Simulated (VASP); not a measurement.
# Ag in VASP: relaxation of the atoms with PBE

Aim: the relaxation of the atoms of Ag with PBE.

All numbers are computed with VASP 6.6.1; they aren't measurements. Logs are shortened: lines on timing, memory, paths and dates and some standing lists are left out, and cuts for length are marked.

### 1 The cell of the first run

The cell holds a slab with vacuum, 4 atoms: a = 2.932 Å, b = 2.932 Å, c = 23.183 Å, α = 90.00°, β = 90.00°, γ = 120.00°.

### 2 Relaxation of the atoms, PBE

File INCAR:

```
SYSTEM = Ag
ALGO = Normal ; DIPOL = 0.5 0.5 0.500
EDIFF = 1E-6 ; EDIFFG = -0.01
ENCUT = 520 ; GGA = PE
IBRION = 2 ; IDIPOL = 3
ISIF = 2 ; ISMEAR = -1
LASPH = .True. ; LCHARG = .False.
LDIPOL = .True. ; LREAL = .False.
LWAVE = .False. ; NELM = 100
NSW = 60 ; PREC = Accurate
SIGMA = 0.05
```

File KPOINTS:

```
k-points
0
Gamma
  14 14 1
  0 0 0
```

File POSCAR:

```
Ag
1.0
    2.9322829450      0.0000000000      0.0000000000
   -1.4661414725      2.5394315215      0.0000000000
    0.0000000000      0.0000000000     23.1826000000
Ag
4
Direct
    0.0000000000      0.0000000000      0.3450864658
    0.3333333340      0.6666666660      0.4483621548
    0.6666666670      0.3333333330      0.5516378445
    0.0000000000      0.0000000000      0.6549135342
```

Potentials or basis: VASP PAW PBE potentials, release 64 (Ag).

Run with:

```sh
> cat potpaw_PBE.64/Ag/POTCAR > POTCAR
> mpirun -np 1 vasp_std > vasp.out
```

OUTCAR:

```text
SYSTEM = Ag
   EDIFF = 1E-6
   EDIFFG = -0.01
   ENCUT = 520
   GGA = PE
   IBRION = 2
   ISIF = 2
   ISMEAR = -1
   LASPH = .True.
   LREAL = .False.
   NELM = 100
   NSW = 60
   PREC = Accurate

 ion  position               nearest neighbor table
   1  0.000  0.000  0.345-   2 2.93   2 2.93   2 2.93
   2  0.333  0.667  0.448-   1 2.93   1 2.93   1 2.93   3 2.93   3 2.93   3 2.93
   3  0.667  0.333  0.552-   2 2.93   4 2.93   2 2.93   4 2.93   2 2.93   4 2.93
   4  0.000  0.000  0.655-   3 2.93   3 2.93   3 2.93

  LATTYP: Found a hexagonal cell.
 ALAT       =     2.9322829450
 C/A-ratio  =     7.9059901227

  Lattice vectors:

 A1 = (   2.9322829450,   0.0000000000,   0.0000000000)
 A2 = (  -1.4661414725,   2.5394315215,   0.0000000000)
 A3 = (   0.0000000000,   0.0000000000,  23.1826000000)

Analysis of symmetry for initial positions (statically):
=====================================================================
 Subroutine PRICEL returns:
 Original cell was already a primitive cell.

 Routine SETGRP: Setting up the symmetry group for a
 hexagonal supercell.

 Subroutine GETGRP returns: Found 12 space group operations
 (whereof 12 operations were pure point group operations)
 out of a pool of 24 trial point group operations.

The static configuration has the point symmetry D_3d.

Analysis of symmetry for dynamics (positions and initial velocities):
=====================================================================
 Subroutine PRICEL returns:
 Original cell was already a primitive cell.

 Routine SETGRP: Setting up the symmetry group for a
 hexagonal supercell.

 Subroutine GETGRP returns: Found 12 space group operations
 (whereof 12 operations were pure point group operations)
 out of a pool of 24 trial point group operations.

The dynamic configuration has the point symmetry D_3d.

 Subroutine INISYM returns: Found 12 space group operations
 (whereof 12 operations are pure point group operations),
 and found     1 'primitive' translations

----------------------------------------------------------------------------------------

                                     Primitive cell

  volume of cell :     172.6253

  direct lattice vectors                    reciprocal lattice vectors
     2.932282945  0.000000000  0.000000000     0.341031210  0.196894461  0.000000000
    -1.466141472  2.539431522  0.000000000     0.000000000  0.393788921  0.000000000
     0.000000000  0.000000000 23.182600000     0.000000000  0.000000000  0.043135800

  length of vectors
     2.932282945  2.932282945 23.182600000     0.393788921  0.393788921  0.043135800

  position of ions in fractional coordinates (direct lattice)
     0.000000000  0.000000000  0.345086466
     0.333333334  0.666666666  0.448362155
     0.666666667  0.333333333  0.551637844
     0.000000000  0.000000000  0.654913534

  ion indices of the primitive-cell ions
   primitive index   ion index
                 1           1
                 2           2
                 3           3
                 4           4

----------------------------------------------------------------------------------------

 KPOINTS: k-points

Automatic generation of k-mesh.
 Grid dimensions read from file:
 generate k-points for:   14   14    1

 Generating k-lattice:

  Cartesian coordinates                     Fractional coordinates (reciprocal lattice)
     0.024359372  0.014063890  0.000000000     0.071428571  0.000000000  0.000000000
     0.000000000  0.028127780  0.000000000     0.000000000  0.071428571  0.000000000
     0.000000000  0.000000000  0.043135800     0.000000000  0.000000000  1.000000000

  Length of vectors
     0.028127780  0.028127780  0.043135800

  Shift w.r.t. Gamma in fractional coordinates (k-lattice)
     0.000000000  0.000000000  0.000000000

 Subroutine IBZKPT returns following result:
 ===========================================

 Found     24 irreducible k-points:

 Following reciprocal coordinates:
            Coordinates               Weight
  0.000000  0.000000  0.000000      1.000000
  0.071429 -0.000000  0.000000      6.000000
  0.142857 -0.000000  0.000000      6.000000
  0.214286  0.000000  0.000000      6.000000
  0.285714  0.000000  0.000000      6.000000
  0.357143 -0.000000  0.000000      6.000000
[... 16 lines left out ...]
  0.285714  0.285714  0.000000      6.000000
  0.357143  0.285714  0.000000      6.000000
   k-points           NKPTS =     24   k-points in BZ     NKDIM =     24   number of bands    NBANDS=     26
   number of dos      NEDOS =    301   number of ions     NIONS =      4
   total plane-waves  NPLWV = 103680
   dimension x,y,z NGX =    24 NGY =   24 NGZ =  180
   dimension x,y,z NGXF=    48 NGYF=   48 NGZF=  360
   ions per type =               4
   NGX,Y,Z   is equivalent  to a cutoff of  13.61, 13.61, 12.91 a.u.
   NGXF,Y,Z  is equivalent  to a cutoff of  27.21, 27.21, 25.82 a.u.
 SYSTEM =  Ag
   PREC   = accura    normal or accurate (medium, high low for compatibility)
   ISTART =      0    job   : 0-new  1-cont  2-samecut
   ICHARG =      2    charge: 1-file 2-atom 10-const
   ISPIN  =      1    spin polarized calculation?
   LNONCOLLINEAR =      F non collinear calculations
   LSORBIT =      F    spin-orbit coupling
   LASPH  =      T    aspherical Exc in radial PAW
   ENCUT  =  520.0 eV  38.22 Ry    6.18 a.u.   5.45  5.45 43.10*2*pi/ulx,y,z
   NELM   =    100;   NELMIN=  2; NELMDL= -5     # of ELM steps
   EDIFF  = 0.1E-05   stopping-criterion for ELM
   LREAL  =      F    real-space projection
   EDIFFG = -.1E-01   stopping-criterion for IOM
   NSW    =     60    number of steps for IOM
   IBRION =      2    ionic relax: 0-MD 1-quasi-New 2-CG
   NFREE  =      1    steps in history (QN), initial steepest desc. (CG)
   ISIF   =      2    stress and relaxation
   ISYM   =      2    0-nonsym 1-usesym 2-fastsym
   POTIM  = 0.5000    time-step for ionic-motion
   TEBEG  =    0.0;   TEEND  =   0.0 temperature during run
   PSTRESS=    0.0 pullay stress
   NELECT =      44.0000    total number of electrons
   NUPDOWN=      -1.0000    fix difference up-down
   EMIN   =  10.00;   EMAX   =-10.00  energy-range for DOS
   EFERMI =   0.00;   METHOD = LEGACY
   ISMEAR =    -1;   SIGMA  =   0.05  broadening in eV -4-tet -1-fermi 0-gaus
   EFERMI_NEDOS =   21; number of points for ismear=-14 and -15
   IALGO  =     38    algorithm
   IMIX   =      4    mixing-type and parameters
     AMIX     =   0.40;   BMIX     =  1.00
     AMIX_MAG =   1.60;   BMIX_MAG =  1.00
  volume/ion in A,a.u.               =      43.16       291.23
  Fermi-wavevector in a.u.,A,eV,Ry     =   1.037985  1.961506 14.659079  1.077412
  Thomas-Fermi vector in A             =   2.172448
   LORBIT       =      0    0 simple, 1 ext, 2 COOP (PROOUT), +10 PAW based schemes
   GGA     = PE    functional components
   LHFCALC =     F    Hartree Fock is set to
   AEXX    =    0.0000 exact exchange contribution
   IVDW    =     0    specifies the selected vdW correction
   LEPSILON=     F    determine dielectric tensor
   LRPA    =     F    only Hartree local field effects (RPA)
 conjugate gradient relaxation of ions
 non-spin polarized calculation
  energy-cutoff  :      520.00
  volume of cell :      172.63
 maximum number of plane-waves:      4743
 NGX is ok and might be reduce to    24

--------------------------------------- Ionic step        1  -------------------------------------------

 number of electron      44.0000012 magnetization

 Free energy of the ion-electron system (eV)
  ---------------------------------------------------
  ext. energy  EPLUGINS =         0.00000000
  ---------------------------------------------------
  free energy    TOTEN  =       -10.20262721 eV

  energy without entropy =      -10.19468668  energy(sigma->0) =      -10.19865695

------------------------ aborting loop because EDIFF is reached ----------------------------------------

  FORCE on cell =-STRESS in cart. coord.  units (eV):
  Direction    XX          YY          ZZ          XY          YZ          ZX
  --------------------------------------------------------------------------------------
  -------------------------------------------------------------------------------------
  Total       -0.8964365     -0.8964365     -0.5016389      0.0000000     -0.0000000      0.0000000
  in kB       -8.3200436     -8.3200436     -4.6558319      0.0000000     -0.0000000      0.0000000
  external PRESSURE =      -7.0986397 kB  Pullay stress =       0.0000000 kB

 VOLUME and BASIS-vectors are now :
 -----------------------------------------------------------------------------
  energy-cutoff  :      520.00
  volume of cell :      172.63
      direct lattice vectors                 reciprocal lattice vectors
     2.932282945  0.000000000  0.000000000     0.341031210  0.196894461  0.000000000
    -1.466141472  2.539431522  0.000000000     0.000000000  0.393788921  0.000000000
     0.000000000  0.000000000 23.182600000     0.000000000  0.000000000  0.043135800
[... 191 lines left out ...]
 POSITION                                       TOTAL-FORCE (eV/Angst)
 -----------------------------------------------------------------------------------
      1.46614      2.53943      8.01890        -0.000000      0.000000      0.036521
      0.00000      1.69295     10.41049         0.000000     -0.000000     -0.027053
      1.46614      0.84648     12.77211         0.000000      0.000000      0.027053
      2.93228      0.00000     15.16370        -0.000000      0.000000     -0.036521
 -----------------------------------------------------------------------------------
    total drift:                               -0.000001      0.000001      0.000015

  FREE ENERGIE OF THE ION-ELECTRON SYSTEM (eV)
  ---------------------------------------------------
  free  energy   TOTEN  =       -10.2047262206 eV

  energy  without entropy=      -10.1970770967  energy(sigma->0) =      -10.20090166

--------------------------------------- Ionic step        7  -------------------------------------------

 number of electron      44.0000012 magnetization

 dipolmoment           0.000000      0.000000      0.000000 electrons x Angstroem

 Free energy of the ion-electron system (eV)
  ---------------------------------------------------
  ext. energy  EPLUGINS =         0.00000000
  ---------------------------------------------------
  free energy    TOTEN  =       -10.20523710 eV

  energy without entropy =      -10.19780499  energy(sigma->0) =      -10.20152104

 E-fermi :   0.6350     XC(G=0):  -5.6000

 val. band max:        0.6073041387   @ k =   0.4286   0.0714   0.0000
 cond. band min:       0.6537708972   @ k =   0.3571  -0.0000   0.0000
 fundamental gap:      0.0464667585
 Fermi energy:         0.6349971563

 k-point     1 :       0.0000    0.0000    0.0000
  band No.  band energies     occupation
      1      -6.4717      2.00000
      2      -5.6003      2.00000
      3      -5.3496      2.00000
      4      -5.1896      2.00000
      5      -3.9793      2.00000
      6      -3.9587      2.00000
[... 18 lines left out ...]
     25       1.0190      0.00092
     26       4.7317      0.00000
[... 646 lines left out ...]
      6      -4.2398      2.00000
[... 18 lines left out ...]
     25       5.2126      0.00000
     26       5.6641      0.00000

------------------------ aborting loop because EDIFF is reached ----------------------------------------

 vacuum level on the upper side and lower side of the slab       (xc-potential included)        -0.010        -0.010

  FORCE on cell =-STRESS in cart. coord.  units (eV):
  Direction    XX          YY          ZZ          XY          YZ          ZX
  --------------------------------------------------------------------------------------
  -------------------------------------------------------------------------------------
  Total       -0.7098062     -0.7098062     -0.0316385      0.0000000      0.0000000      0.0000000
  in kB       -6.5878823     -6.5878823     -0.2936447      0.0000000      0.0000000      0.0000000
  external PRESSURE =      -4.4898031 kB  Pullay stress =       0.0000000 kB

 VOLUME and BASIS-vectors are now :
 -----------------------------------------------------------------------------
  energy-cutoff  :      520.00
  volume of cell :      172.63
      direct lattice vectors                 reciprocal lattice vectors
     2.932282945  0.000000000  0.000000000     0.341031210  0.196894461  0.000000000
    -1.466141472  2.539431522  0.000000000     0.000000000  0.393788921  0.000000000
     0.000000000  0.000000000 23.182600000     0.000000000  0.000000000  0.043135800

 POSITION                                       TOTAL-FORCE (eV/Angst)
 -----------------------------------------------------------------------------------
      0.00000      0.00000      8.03375        -0.000000     -0.000000     -0.002411
      0.00000      1.69295     10.41109        -0.000000      0.000000      0.003971
      1.46614      0.84648     12.77151         0.000000     -0.000000     -0.003971
     -0.00000      0.00000     15.14885        -0.000000     -0.000000      0.002411
 -----------------------------------------------------------------------------------
    total drift:                               -0.000001      0.000001      0.000015

  FREE ENERGIE OF THE ION-ELECTRON SYSTEM (eV)
  ---------------------------------------------------
  free  energy   TOTEN  =       -10.2052370973 eV

  energy  without entropy=      -10.1978049918  energy(sigma->0) =      -10.20152104

 reached required accuracy - stopping structural energy minimisation

 vacuum level on the upper side and lower side of the slab         5.090         5.090
```

Run time: 9.1 min. Hardware: 1 thread of AMD EPYC (Zen 3), shared host; peak memory 0.33 GiB.

What came out:

```
Free energy                  : -10.2052 eV
Energy gained by relaxing    : 0.7 meV/atom
Ionic steps                  : 7
Largest force after relaxing : 0.004 eV/Å
Band gap on the k mesh       : zero (bands 22 and 23 overlap by 5.88 eV)
```

Forces in eV/Å, atoms in the order of the input:
```
Ag   0.000  0.000 -0.002
Ag   0.000  0.000  0.004
Ag   0.000  0.000 -0.004
Ag   0.000  0.000  0.002
```

The path:
```tsv
step	energy change (eV)	largest force (eV/Å)	pressure (GPa)
1	0.0000	0.0577	-0.71
2	-0.0005	0.0469	-0.69
3	-0.0014	0.0494	-0.64
4	-0.0007	0.1180	-0.52
5	-0.0016	0.0514	-0.60
6	-0.0021	0.0365	-0.56
7	-0.0026	0.0040	-0.45
```

Final structure:
```
CELL_PARAMETERS angstrom
2.93228 0.00000 0.00000
-1.46614 2.53943 0.00000
0.00000 0.00000 23.18260
ATOMIC_POSITIONS crystal
Ag 0.00000 0.00000 0.34654
Ag 0.33333 0.66667 0.44909
Ag 0.66667 0.33333 0.55091
Ag 0.00000 0.00000 0.65346
```

The gap in the log of VASP goes by the Fermi energy; the results here count the filled bands.